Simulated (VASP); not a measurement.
A run of VASP 6.6.1:

Contents of INCAR:

```
PREC = Accurate
ENCUT = 750
EDIFF = 1E-6
ISMEAR = -1
SIGMA = 0.1
LREAL = False
LASPH = True
NELM = 120
ALGO = Normal
ISIF = 2
LWAVE = False
LCHARG = False
GGA = PE
NBANDS = 28
ISYM = 0
GGA_COMPAT = False
```

File KPOINTS:

```
Automatic mesh
0
Gamma
  6 6 2
```

POSCAR

```
LiZrSi
1.0
    3.2706940000      0.0000000000      0.0000000000
    0.0000000000      3.2706940000      0.0000000000
    0.0000000000      0.0000000000      8.4150390000
Si Zr Li
2 2 2
Direct
    0.0000000000      0.0000000000      0.0000000000
    0.5000000000      0.5000000000      0.0000000000
    0.0000000000      0.5000000000      0.2250000000
    0.5000000000      0.0000000000      0.7750000000
    0.0000000000      0.5000000000      0.6360000000
    0.5000000000      0.0000000000      0.3640000000
```

Potentials or basis: VASP PAW PBE potentials, release 64 (Si, Zr_sv, Li_sv).

Launch:

```console
$ cat potpaw_PBE.64/Si/POTCAR potpaw_PBE.64/Zr_sv/POTCAR potpaw_PBE.64/Li_sv/POTCAR > POTCAR
$ mpirun -np 1 vasp_std > vasp.out
```

Hardware: 1 thread of Intel Xeon 8481C, on a shared host.

Task: How long does it take, and how much memory?

Result: Wall time 3 min on 1 thread of Intel Xeon 8481C, on a shared host, peak memory 0.35 GiB. Counts: scf iterations 14, k points 40.
